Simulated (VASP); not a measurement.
Here is a VASP 6.6.1 calculation.

File INCAR:

```
ALGO = Normal ; EDIFF = 1E-7
ENCUT = 520 ; GGA = PE
ISIF = 2 ; ISMEAR = 0
LASPH = True ; LCHARG = False
LREAL = False ; LWAVE = False
NBANDS = 28 ; NELM = 60
PREC = Accurate ; SIGMA = 0.1
```

File KPOINTS:

```
k-points
0
Gamma
  4 4 6
```

File POSCAR:

```
Sn2AsSe
1.0
    5.2179391843      0.0000000000      0.0000000000
    0.0000000000      5.2179391843      0.0000000000
    0.0000000000      0.0000000000      3.4993889153
Sn As Se
2 1 1
Direct
    0.0000000000      0.5000000000      0.5000000000
    0.5000000000      0.0000000000      0.5000000000
    0.0000000000      0.0000000000      0.0000000000
    0.5000000000      0.5000000000      0.0000000000
```

Potentials or basis: VASP PAW PBE potentials, release 64 (Sn_d, As, Se).

Command:

```console
$ cat potpaw_PBE.64/Sn_d/POTCAR potpaw_PBE.64/As/POTCAR potpaw_PBE.64/Se/POTCAR > POTCAR
$ mpirun -np 1 vasp_std > vasp.out
```

Task: What does it give for the band gap on the k mesh?

Result: Zero (an odd number of electrons rules out a gap without spin polarisation).

Task: What does it give for the pressure?

Result: 0.2 GPa.

Stress tensor (GPa, compression positive):
```
0.32 0.00 0.00
0.00 0.32 0.00
0.00 0.00 0.02
```

Caveat: spin-orbit coupling is left out, which moves the levels of the heavy elements; an odd number of electrons without spin polarisation forces a metal; a magnetic or distorted state may lie lower.

Time and hardware: the PBE single point behind this (4 atoms in its input) took 52 s (wall time) on one MPI rank of Intel Xeon Platinum 8488C (Sapphire Rapids). The host was shared, so the time is rough.
